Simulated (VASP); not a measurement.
Set up this calculation in VASP 6.6.1, as the native input.

- Task: single point
- Functional: LDA
- Potentials or basis: VASP PAW LDA potentials, release 64 (Ga_d, N)
- Cutoff: 520 eV
- k mesh: 8 × 6 × 6
- Occupations: gaussian, width 0.05 eV
- Spin: no spin polarisation
- Dipole correction: no
- Further INCAR settings: ALGO = Normal; EDIFF = 1e-06; NBANDS = 46

The structure of GaN lies in POSCAR:

```
GaN
1.0
   -3.1515767111      0.0000000000      0.0000000000
    0.0000000000      0.0000000000     -5.1382481593
    0.0000000000     -5.4586909876      0.0000000000
Ga N
4 4
Direct
    0.5000000000     -0.0002754889      0.1731933781
    0.0000000000     -0.0054378276      0.6601461449
    0.0000000000      0.4945621724      0.3398538551
    0.5000000000      0.4997245111      0.8268066219
    0.5000000000      0.6408112629      0.1676295081
    0.0000000000      0.6432068407      0.6657418906
    0.0000000000      0.1432068407      0.3342581094
    0.5000000000      0.1408112629      0.8323704919
```

This cell differs from its parent crystal: atoms displaced along several vibrational modes.

One way to write it, as run:

INCAR

```
  ALGO = Normal
  EDIFF = 1E-6
  ENCUT = 520
  ISIF = 2
  ISMEAR = 0
  LASPH = T
  LCHARG = F
  LREAL = F
  LWAVE = F
  NBANDS = 46
  NELM = 100
  PREC = Accurate
  SIGMA = 0.05
```

KPOINTS

```
k-points
0
Gamma
  8 6 6
```

Potentials or basis: VASP PAW LDA potentials, release 64 (Ga_d, N).

Command:

```sh
$ cat potpaw_LDA.64/Ga_d/POTCAR potpaw_LDA.64/N/POTCAR > POTCAR
$ mpirun -np 1 vasp_std > vasp.out
```

Results of the run:

- Pressure: 2.8 GPa
- Largest force: 2.497 eV/Å
- Band gap on the k mesh: 1.99 eV

Caveat: the cell differs from its parent crystal (atoms displaced along several vibrational modes); the stress differs along the axes, from -3 to 14 GPa; forces of over 1 eV/Å act on the atoms, so gaps and moduli don't describe the material at rest.

Run time: 4.2 min on 1 thread of Intel(R) Xeon(R) Platinum 8259CL CPU @ 2.50GHz (Skylake/Cascade Lake), with other jobs on the host, peak memory 0.33 GiB.
